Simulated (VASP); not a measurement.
# HfO2 (Fm-3m) in VASP: single point with PBE+D3(BJ)

Aim: the single point of HfO2 with PBE+D3(BJ).

Program: VASP 6.6.1. These are calculated values, not measurements. Logs are shortened: lines on timing, memory, paths and dates and some standing lists are left out, and cuts for length are marked.

**1. The cell of the first run**

Symmetry: Fm-3m, No. 225, cubic system. Conventional cell: a = 5.073 Å, b = 5.073 Å, c = 5.073 Å, α = 90.00°, β = 90.00°, γ = 90.00°. Within 2.9 Å of Hf (site symmetry m-3m) lie 8 O at 2.20 Å. O (site symmetry -43m) has 4 Hf at 2.20 Å and 6 O at 2.54 Å within 2.9 Å.

**2. Single point, PBE+D3(BJ)**

Input file INCAR:

```
PREC     = Accurate       # precision mode
ENCUT    = 600            # plane-wave cutoff, eV
EDIFF    = 1E-6           # SCF threshold, eV
ISMEAR   = 0              # smearing method
SIGMA    = 0.02           # smearing width, eV
LREAL    = False          # projectors in reciprocal space
LASPH    = True           # aspherical terms in the spheres
NELM     = 120            # most SCF steps
ALGO     = Normal         # electronic algorithm
ISIF     = 2              # what is computed and relaxed
LWAVE    = False          # write WAVECAR
LCHARG   = True           # write CHGCAR
GGA      = PE             # functional
IVDW     = 12             # dispersion correction
LELF     = True           # ELF
LVHAR    = True         
NBANDS   = 18             # bands
GGA_COMPAT= False
```

Input file KPOINTS:

```
regular mesh
0
Gamma
  8 8 8
```

Input file POSCAR:

```
HfO2
1.0
    0.0000000000      2.5366835021      2.5366835021
    2.5366835021      0.0000000000      2.5366835021
    2.5366835021      2.5366835021      0.0000000000
Hf O
1 2
Direct
    0.0000000000      0.0000000000      0.0000000000
    0.2500000000      0.2500000000      0.2500000000
    0.7500000000      0.7500000000      0.7500000000
```

Potentials or basis: VASP PAW PBE potentials, release 64 (Hf_pv, O).

Started as:

```bash
> cat potpaw_PBE.64/Hf_pv/POTCAR potpaw_PBE.64/O/POTCAR > POTCAR
> mpirun -np 1 vasp_std > vasp.out
```

OUTCAR:

```text
PREC = Accurate
   ENCUT = 600
   EDIFF = 1E-6
   ISMEAR = 0
   LREAL = False
   LASPH = True
   NELM = 120
   ISIF = 2
   GGA = PE
   IVDW = 12
 IVDW          = 12

 ion  position               nearest neighbor table
   1  0.000  0.000  0.000-   3 2.20   3 2.20   3 2.20   2 2.20   3 2.20   2 2.20   2 2.20   2 2.20

   2  0.250  0.250  0.250-   1 2.20   1 2.20   1 2.20   1 2.20
   3  0.750  0.750  0.750-   1 2.20   1 2.20   1 2.20   1 2.20

  LATTYP: Found a face centered cubic cell.
 ALAT       =     5.0733670042

  Lattice vectors:

 A1 = (   0.0000000000,   2.5366835021,   2.5366835021)
 A2 = (   2.5366835021,   0.0000000000,   2.5366835021)
 A3 = (   2.5366835021,   2.5366835021,   0.0000000000)

Analysis of symmetry for initial positions (statically):
=====================================================================
 Subroutine PRICEL returns:
 Original cell was already a primitive cell.

 Routine SETGRP: Setting up the symmetry group for a
 face centered cubic supercell.

 Subroutine GETGRP returns: Found 48 space group operations
 (whereof 48 operations were pure point group operations)
 out of a pool of 48 trial point group operations.

The static configuration has the point symmetry O_h .

Analysis of symmetry for dynamics (positions and initial velocities):
=====================================================================
 Subroutine PRICEL returns:
 Original cell was already a primitive cell.

 Routine SETGRP: Setting up the symmetry group for a
 face centered cubic supercell.

 Subroutine GETGRP returns: Found 48 space group operations
 (whereof 48 operations were pure point group operations)
 out of a pool of 48 trial point group operations.

The dynamic configuration has the point symmetry O_h .

 Subroutine INISYM returns: Found 48 space group operations
 (whereof 48 operations are pure point group operations),
 and found     1 'primitive' translations

----------------------------------------------------------------------------------------

                                     Primitive cell

  volume of cell :      32.6459

  direct lattice vectors                    reciprocal lattice vectors
     0.000000000  2.536683502  2.536683502    -0.197107759  0.197107759  0.197107759
     2.536683502  0.000000000  2.536683502     0.197107759 -0.197107759  0.197107759
     2.536683502  2.536683502  0.000000000     0.197107759  0.197107759 -0.197107759

  length of vectors
     3.587412212  3.587412212  3.587412212     0.341400653  0.341400653  0.341400653

  position of ions in fractional coordinates (direct lattice)
     0.000000000  0.000000000  0.000000000
     0.250000000  0.250000000  0.250000000
     0.750000000  0.750000000  0.750000000

  ion indices of the primitive-cell ions
   primitive index   ion index
                 1           1
                 2           2
                 3           3

----------------------------------------------------------------------------------------

 KPOINTS: regular mesh

Automatic generation of k-mesh.
 Grid dimensions read from file:
 generate k-points for:    8    8    8

 Generating k-lattice:

  Cartesian coordinates                     Fractional coordinates (reciprocal lattice)
    -0.024638470  0.024638470  0.024638470     0.125000000  0.000000000  0.000000000
     0.024638470 -0.024638470  0.024638470     0.000000000  0.125000000  0.000000000
     0.024638470  0.024638470 -0.024638470     0.000000000  0.000000000  0.125000000

  Length of vectors
     0.042675082  0.042675082  0.042675082

  Shift w.r.t. Gamma in fractional coordinates (k-lattice)
     0.000000000  0.000000000  0.000000000

 Subroutine IBZKPT returns following result:
 ===========================================

 Found     29 irreducible k-points:

 Following reciprocal coordinates:
            Coordinates               Weight
  0.000000  0.000000  0.000000      1.000000
  0.125000  0.000000  0.000000      8.000000
  0.250000  0.000000  0.000000      8.000000
  0.375000  0.000000  0.000000      8.000000
  0.500000  0.000000  0.000000      4.000000
  0.125000  0.125000  0.000000      6.000000
[... 16 lines left out ...]
  0.500000  0.250000  0.125000     48.000000
 -0.375000  0.250000  0.125000     24.000000
 [... further k-points ...]
   k-points           NKPTS =     29   k-points in BZ     NKDIM =     29   number of bands    NBANDS=     18
   number of dos      NEDOS =    301   number of ions     NIONS =      3
   total plane-waves  NPLWV =  27000
   dimension x,y,z NGX =    30 NGY =   30 NGZ =   30
   dimension x,y,z NGXF=    60 NGYF=   60 NGZF=   60
   ions per type =               1   2
   NGX,Y,Z   is equivalent  to a cutoff of  13.90, 13.90, 13.90 a.u.
   NGXF,Y,Z  is equivalent  to a cutoff of  27.80, 27.80, 27.80 a.u.
 SYSTEM =  unknown system
   PREC   = accura    normal or accurate (medium, high low for compatibility)
   ISTART =      0    job   : 0-new  1-cont  2-samecut
   ICHARG =      2    charge: 1-file 2-atom 10-const
   ISPIN  =      1    spin polarized calculation?
   LNONCOLLINEAR =      F non collinear calculations
   LSORBIT =      F    spin-orbit coupling
   LASPH  =      T    aspherical Exc in radial PAW
   ENCUT  =  600.0 eV  44.10 Ry    6.64 a.u.   7.16  7.16  7.16*2*pi/ulx,y,z
   NELM   =    120;   NELMIN=  2; NELMDL= -5     # of ELM steps
   EDIFF  = 0.1E-05   stopping-criterion for ELM
   LREAL  =      F    real-space projection
   EDIFFG = 0.1E-04   stopping-criterion for IOM
   NSW    =      0    number of steps for IOM
   IBRION =     -1    ionic relax: 0-MD 1-quasi-New 2-CG
   NFREE  =      0    steps in history (QN), initial steepest desc. (CG)
   ISIF   =      2    stress and relaxation
   ISYM   =      2    0-nonsym 1-usesym 2-fastsym
   POTIM  = 0.5000    time-step for ionic-motion
   TEBEG  =    0.0;   TEEND  =   0.0 temperature during run
   PSTRESS=    0.0 pullay stress
   NELECT =      22.0000    total number of electrons
   NUPDOWN=      -1.0000    fix difference up-down
   EMIN   =  10.00;   EMAX   =-10.00  energy-range for DOS
   EFERMI =   0.00;   METHOD = LEGACY
   ISMEAR =     0;   SIGMA  =   0.02  broadening in eV -4-tet -1-fermi 0-gaus
   EFERMI_NEDOS =   21; number of points for ismear=-14 and -15
   IALGO  =     38    algorithm
   IMIX   =      4    mixing-type and parameters
     AMIX     =   0.40;   BMIX     =  1.00
     AMIX_MAG =   1.60;   BMIX_MAG =  1.00
  volume/ion in A,a.u.               =      10.88        73.44
  Fermi-wavevector in a.u.,A,eV,Ry     =   1.435289  2.712303 28.028754  2.060055
  Thomas-Fermi vector in A             =   2.554604
   LORBIT       =      0    0 simple, 1 ext, 2 COOP (PROOUT), +10 PAW based schemes
   GGA     = PE    functional components
   LHFCALC =     F    Hartree Fock is set to
   AEXX    =    0.0000 exact exchange contribution
   IVDW    =    12    specifies the selected vdW correction
   LEPSILON=     F    determine dielectric tensor
   LRPA    =     F    only Hartree local field effects (RPA)
 non-spin polarized calculation
 Gauss-broadening in eV      SIGMA  =   0.02
  energy-cutoff  :      600.00
  volume of cell :       32.65
 maximum number of plane-waves:      1106
 NGX is ok and might be reduce to    30
   NGX = 15   NGY = 15   NGZ = 15

 number of electron      21.9999996 magnetization

 Free energy of the ion-electron system (eV)
  ---------------------------------------------------
  ext. energy  EPLUGINS =         0.00000000
  ---------------------------------------------------
  free energy    TOTEN  =       -30.25371923 eV

  energy without entropy =      -30.25371923  energy(sigma->0) =      -30.25371923

 E-fermi :   4.4642     XC(G=0): -11.8277

 val. band max:        4.2598079231   @ k =   0.5000   0.5000   0.0000
 cond. band min:       8.0575578950   @ k =   0.5000   0.5000   0.0000
 fundamental gap:      3.7977499720
 Fermi energy:         4.4642194051

 k-point     1 :       0.0000    0.0000    0.0000
  band No.  band energies     occupation
      1     -25.4353      2.00000
      2     -25.4353      2.00000
      3     -25.4353      2.00000
      4     -14.4588      2.00000
      5     -11.4369      2.00000
      6      -1.0699      2.00000
[... 10 lines left out ...]
     17      14.6570      0.00000
     18      17.7973      0.00000

 k-point     2 :       0.1250    0.0000    0.0000
  band No.  band energies     occupation
      1     -25.5020      2.00000
      2     -25.4425      2.00000
      3     -25.4425      2.00000
      4     -14.2519      2.00000
      5     -11.6054      2.00000
      6      -0.9198      2.00000
[... 10 lines left out ...]
     17      14.3935      0.00000
     18      17.7097      0.00000

 k-point     3 :       0.2500    0.0000    0.0000
  band No.  band energies     occupation
      1     -25.6571      2.00000
      2     -25.4600      2.00000
      3     -25.4600      2.00000
      4     -13.7615      2.00000
      5     -11.9462      2.00000
      6      -0.5484      2.00000
[... 10 lines left out ...]
     17      13.9194      0.00000
     18      16.9077      0.00000

 k-point     4 :       0.3750    0.0000    0.0000
  band No.  band energies     occupation
      1     -25.8042      2.00000
      2     -25.4774      2.00000
      3     -25.4774      2.00000
      4     -13.3405      2.00000
      5     -12.1425      2.00000
      6      -0.1787      2.00000
[... 10 lines left out ...]
     17      13.7981      0.00000
     18      16.4326      0.00000

 k-point     5 :       0.5000    0.0000    0.0000
  band No.  band energies     occupation
      1     -25.8631      2.00000
      2     -25.4845      2.00000
      3     -25.4845      2.00000
      4     -13.2286      2.00000
      5     -12.1393      2.00000
      6      -0.0348      2.00000
[... 10 lines left out ...]
     17      13.6200      0.00000
     18      16.7818      0.00000

 k-point     6 :       0.1250    0.1250    0.0000
  band No.  band energies     occupation
      1     -25.5076      2.00000
      2     -25.4532      2.00000
      3     -25.4532      2.00000
      4     -14.1790      2.00000
      5     -11.6624      2.00000
      6      -0.9003      2.00000
[... 10 lines left out ...]
     17      14.3226      0.00000
     18      17.6718      0.00000

 k-point     7 :       0.2500    0.1250    0.0000
  band No.  band energies     occupation
      1     -25.6221      2.00000
      2     -25.4731      2.00000
      3     -25.4721      2.00000
      4     -13.7682      2.00000
      5     -11.9494      2.00000
      6      -0.6212      2.00000
[... 10 lines left out ...]
     17      13.9944      0.00000
     18      17.3951      0.00000

 k-point     8 :       0.3750    0.1250    0.0000
  band No.  band energies     occupation
      1     -25.7592      2.00000
      2     -25.5015      2.00000
      3     -25.4905      2.00000
      4     -13.2949      2.00000
      5     -12.1989      2.00000
      6      -0.3006      2.00000
[... 10 lines left out ...]
     17      14.3087      0.00000
     18      16.8326      0.00000
[... 229 lines left out ...]
     17      16.3538      0.00000
     18      17.7147      0.00000

 k-point    20 :      -0.3750    0.3750    0.0000
  band No.  band energies     occupation
      1     -25.7982      2.00000
      2     -25.6623      2.00000
      3     -25.5336      2.00000
      4     -12.6585      2.00000
      5     -12.3919      2.00000
      6      -1.5385      2.00000
[... 10 lines left out ...]
     17      16.8937      0.00000
     18      17.6739      0.00000

 k-point    21 :       0.5000    0.5000    0.0000
  band No.  band energies     occupation
      1     -25.8879      2.00000
      2     -25.5571      2.00000
      3     -25.5571      2.00000
      4     -12.7165      2.00000
      5     -12.3089      2.00000
      6      -2.1945      2.00000
[... 10 lines left out ...]
     17      17.4706      0.00000
     18      17.6854      0.00000

 k-point    22 :       0.3750    0.2500    0.1250
  band No.  band energies     occupation
      1     -25.7041      2.00000
      2     -25.5307      2.00000
      3     -25.4824      2.00000
      4     -13.3407      2.00000
      5     -12.2010      2.00000
      6      -0.5498      2.00000
[... 10 lines left out ...]
     17      14.1042      0.00000
     18      17.4490      0.00000

 k-point    23 :       0.5000    0.2500    0.1250
  band No.  band energies     occupation
      1     -25.7763      2.00000
      2     -25.5855      2.00000
      3     -25.5021      2.00000
      4     -12.9580      2.00000
      5     -12.3538      2.00000
      6      -0.5528      2.00000
[... 10 lines left out ...]
     17      15.0228      0.00000
     18      17.3017      0.00000

 k-point    24 :      -0.3750    0.2500    0.1250
  band No.  band energies     occupation
      1     -25.8045      2.00000
      2     -25.6073      2.00000
      3     -25.5119      2.00000
      4     -12.8736      2.00000
      5     -12.3262      2.00000
      6      -0.5562      2.00000
[... 10 lines left out ...]
     17      15.2382      0.00000
     18      17.2954      0.00000

 [... further k-points ...]

------------------------ aborting loop because EDIFF is reached ----------------------------------------

 Edisp (eV)   -0.71713

 E8    (eV) :    -0.3132

  FORCE on cell =-STRESS in cart. coord.  units (eV):
  Direction    XX          YY          ZZ          XY          YZ          ZX
  --------------------------------------------------------------------------------------
  -------------------------------------------------------------------------------------
  Total      -0.83295    -0.83295    -0.83295     0.00000     0.00000     0.00000
  in kB     -40.87925   -40.87925   -40.87925     0.00000     0.00000     0.00000
  external pressure =      -40.88 kB  Pullay stress =        0.00 kB

 VOLUME and BASIS-vectors are now :
 -----------------------------------------------------------------------------
  energy-cutoff  :      600.00
  volume of cell :       32.65
      direct lattice vectors                 reciprocal lattice vectors
     0.000000000  2.536683502  2.536683502    -0.197107759  0.197107759  0.197107759
     2.536683502  0.000000000  2.536683502     0.197107759 -0.197107759  0.197107759
     2.536683502  2.536683502  0.000000000     0.197107759  0.197107759 -0.197107759

 POSITION                                       TOTAL-FORCE (eV/Angst)
 -----------------------------------------------------------------------------------
      0.00000      0.00000      0.00000         0.000000      0.000000     -0.000000
      1.26834      1.26834      1.26834         0.000000     -0.000000      0.000000
      3.80503      3.80503      3.80503        -0.000000      0.000000      0.000000
 -----------------------------------------------------------------------------------
    total drift:                                0.000000     -0.000000      0.000000

  FREE ENERGIE OF THE ION-ELECTRON SYSTEM (eV)
  ---------------------------------------------------
  free  energy   TOTEN  =       -30.9708443913 eV

  energy  without entropy=      -30.9708443913  energy(sigma->0) =      -30.97084439
```

It took 22 s on 1 thread of Intel Xeon 6975P-C (Granite Rapids), shared host; peak memory 0.18 GiB.

Results:

```yaml
Free_energy: -30.9708 eV
Pressure: -4.1 GPa
Band_gap_on_the_k_mesh: 3.80 eV
Dispersion_energy_per_atom: -0.239 eV
```

Caveat: the cell stands under tension; spin-orbit coupling is left out, which moves the levels of the heavy elements. A k mesh can miss the band edges.
